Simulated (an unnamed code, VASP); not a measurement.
# One calculation of MoSeS, two programs

Contents of INCAR:

```
PREC     = Accurate       # precision mode
ENCUT    = 400            # plane-wave cutoff, eV
EDIFF    = 1E-6           # SCF threshold, eV
ISMEAR   = 0              # smearing method
SIGMA    = 0.04           # smearing width, eV
LREAL    = F              # projectors in reciprocal space
LASPH    = T              # aspherical terms in the spheres
NELM     = 120            # most SCF steps
ALGO     = Normal         # electronic algorithm
ISIF     = 2              # what is computed and relaxed
LWAVE    = F              # write WAVECAR
LCHARG   = F              # write CHGCAR
LDIPOL   = T            
IDIPOL   = 3            
DIPOL    = 0.5 0.5 0.624
NBANDS   = 20             # bands
GGA_COMPAT= F            
NELMDL   = -8
```

KPOINTS

```
regular mesh
0
Gamma
  12 12 1
```

File POSCAR:

```
MoSeS
1.0
    3.1535652176      0.0000000000      0.0000000000
   -1.5767826088      2.7310675909      0.0000000000
    0.0000000000      0.0000000000     24.3400000000
S Mo Se
1 1 1
Direct
    0.3333333333      0.6666666667      0.5583856744
    0.6666666667      0.3333333333      0.6212891456
    0.3333333333      0.6666666667      0.6911450206
```

Input for the unnamed code:

```yaml
crystal:
  lattice:
    - [3.1535652176, 0.0, 0.0]
    - [-1.5767826088, 2.7310675909, 0.0]
    - [0.0, 0.0, 24.34]
  atoms:
    - { symbol: S, position: [0.3333333333, 0.6666666667, 0.5583856744] }
    - { symbol: Mo, position: [0.6666666667, 0.3333333333, 0.6212891456] }
    - { symbol: Se, position: [0.3333333333, 0.6666666667, 0.6911450206] }
basis:
  ecutwfc: 420
kpoints:
  mp_grid: { grid: [12, 12, 1] }
hamiltonian:
  xc: lda
  pseudopotentials: { kind: paw, paw: { folder: soft_1 } }
scf:
  occupations: { method: gaussian, width: 0.04 }
  n_extra_bands: 7
  max_iter: 160
output:
  forces: true
  eigenvalues: true
  write_density: true
  write_potential: true
  elf: true
  volumetric_format: npy
efield:
  axis: 3
  dipole_correction: true
```

Alike in both runs: task single point; functional LDA; k mesh 12 × 12 × 1; occupations gaussian, width 0.04 eV; no spin polarisation.

```csv
,VASP,unnamed code
version,VASP 6.6.1,unnamed code
potentials or method,"VASP PAW LDA potentials, release 64 (S, Mo_sv, Se), cutoff 400 eV","scalar-relativistic, plane waves, PAW"
valence electrons in the cell,26,36
```

```csv
,VASP,unnamed code,unnamed code less VASP
gap on the k mesh at the Fermi level (eV),1.71,1.71,-0.005
least direct gap on the mesh (eV),1.87,1.86,-0.004
rms of the force components (eV/Å),0.046,0.020,-0.0262
```

LDA's correlation is that of Perdew and Zunger in VASP and of Perdew and Wang (1992) in the unnamed code. Atom by atom the forces differ by 0.035 eV/Å (rms over components). VASP's potentials hold 26 valence electrons a cell and the unnamed code's 36, so a difference there can come from the potentials and not from the codes. The unnamed code's warnings: xc potential rough in thin density.

Cost of the runs:

|  | unnamed code | VASP |
| --- | --- | --- |
| wall time | 8.7 s | not given |
| run on | 2 threads | 1 core |
| processor | Intel Xeon Platinum 8175M (Skylake/Cascade Lake) | AMD EPYC 7R43 (Zen 3) |
| launch command | `dft run input.yaml --threads 2 --pin off --max-ram 5120MiB --backend cpu --events-out ev --progress --plain --runs-dir out` | `mpirun -np 1 vasp_std > vasp.out` |

Each run was timed once on a shared host, so it is rough. A time includes anything else that the run computed. The unnamed code was a development build. These times show the scale of the cost.
